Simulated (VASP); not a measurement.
Write the native input for VASP 6.6.1 that does the following.

```yaml
Task: single point
Functional: PBEsol
Dispersion: D3(BJ)
Potentials_or_basis: VASP PAW PBE potentials, release 64 (S, Mo_sv, Se)
Cutoff: 400 eV
k_mesh: 12 × 12 × 1
Occupations: gaussian, width 0.04 eV
Spin: no spin polarisation
Dipole_correction: yes
Further_INCAR_settings: ALGO = Normal; EDIFF = 1e-06; NBANDS = 20; NELMDL = -8
```

The structure of MoSeS lies in POSCAR:

```
MoSeS
1.0
    3.1756135791      0.0000000000      0.0000000000
   -1.5878067895      2.7501620321      0.0000000000
    0.0000000000      0.0000000000     25.9800000000
S Mo Se
1 1 1
Direct
    0.6666666667      0.3333333333      0.2980100462
    0.3333333333      0.6666666667      0.3569474150
    0.6666666667      0.3333333333      0.4223111252
```

One way to write it, as run:

INCAR

```
ALGO     = Normal         # electronic algorithm
DIPOL    = 0.5 0.5 0.359
EDIFF    = 1E-6           # SCF threshold, eV
ENCUT    = 400            # plane-wave cutoff, eV
GGA      = PS             # functional
GGA_COMPAT= False        
IDIPOL   = 3            
ISIF     = 2              # what is computed and relaxed
ISMEAR   = 0              # smearing method
IVDW     = 12             # dispersion correction
LASPH    = True           # aspherical terms in the spheres
LCHARG   = False          # write CHGCAR
LDIPOL   = True         
LREAL    = False          # projectors in reciprocal space
LWAVE    = False          # write WAVECAR
NBANDS   = 20             # bands
NELM     = 120            # most SCF steps
NELMDL   = -8           
PREC     = Accurate       # precision mode
SIGMA    = 0.04           # smearing width, eV
```

KPOINTS

```
k-points
0
Gamma
  12 12 1
```

Potentials or basis: VASP PAW PBE potentials, release 64 (S, Mo_sv, Se).

Launch:

```bash
$ cat potpaw_PBE.64/S/POTCAR potpaw_PBE.64/Mo_sv/POTCAR potpaw_PBE.64/Se/POTCAR > POTCAR
$ mpirun -np 1 vasp_std > vasp.out
```

It gave:

| Property | Result |
| --- | --- |
| Largest force | 0.149 eV/Å |
| Band gap on the k mesh | 1.74 eV (least direct gap 1.80 eV) |
| Dispersion energy per atom | -0.271 eV |

Caveat: the PAW data sets were made with another functional, which shifts forces and pressure a little.

Wall time 110 s on 1 thread of Intel(R) Xeon(R) Processor (Emerald Rapids), with other jobs on the host, peak memory 0.32 GiB.
